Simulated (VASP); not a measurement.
Input of a VASP 6.6.1 run:

Contents of INCAR:

```
SYSTEM = Mg
PREC     = Accurate       ! precision mode
ENCUT    = 520            ! plane-wave cutoff, eV
EDIFF    = 1E-7           ! SCF threshold, eV
ISMEAR   = -1             ! smearing method
SIGMA    = 0.1034         ! smearing width, eV
LREAL    = Auto         
LASPH    = .True.         ! aspherical terms in the spheres
NELM     = 80             ! most SCF steps
ALGO     = Normal         ! electronic algorithm
ISIF     = 2              ! what is computed and relaxed
LWAVE    = .False.        ! write WAVECAR
LCHARG   = .False.        ! write CHGCAR
GGA      = PE             ! functional
NBANDS   = 33             ! bands
```

File KPOINTS:

```
Automatic mesh
0
Gamma
  2 2 2
  0.5 0.5 0.5
```

POSCAR

```
Mg
1.0
    0.0000000001      5.5586213496      5.2103300000
   -4.8139072988     -2.7793106748      5.2103300000
    4.8139072987     -2.7793106748      5.2103300000
Mg
18
Direct
    0.3055555556      0.6388888889      0.3055555556
    0.6388888889      0.6388888889      0.9722222222
    0.3055555556      0.3055555556      0.6388888889
    0.3055555556      0.9722222222      0.9722222222
    0.6388888889      0.3055555556      0.3055555556
    0.9722222222      0.6388888889      0.6388888889
    0.9722222222      0.3055555556      0.9722222222
    0.6388888889      0.9722222222      0.6388888889
    0.9722222222      0.9722222222      0.3055555556
    0.3611111111      0.6944444444      0.6944444444
    0.6944444444      0.6944444444      0.3611111111
    0.3611111111      0.3611111111      0.0277777778
    0.3611111111      0.0277777778      0.3611111111
    0.6944444444      0.3611111111      0.6944444444
    0.0277777778      0.6944444444      0.0277777778
    0.0277777778      0.3611111111      0.3611111111
    0.6944444444      0.0277777778      0.0277777778
    0.0277777778      0.0277777778      0.6944444444
```

Potentials or basis: VASP PAW PBE potentials, release 64 (Mg).

Launch:

```console
$ cat potpaw_PBE.64/Mg/POTCAR > POTCAR
$ mpirun -np 1 vasp_std > vasp.out
```

(1) Estimate the band gap on the k mesh.

(2) Predict the pressure.

Results:

(1) zero (bands 18 and 19 overlap by 0.18 eV).

(2) -0.5 GPa.

Caveat: the k points lie up to 0.43 Å⁻¹ apart.

The PBE single point behind this (18 atoms in its input) took 2.7 min (wall time) on one MPI rank of Intel Xeon 8259CL. The host was shared, so the time is rough.
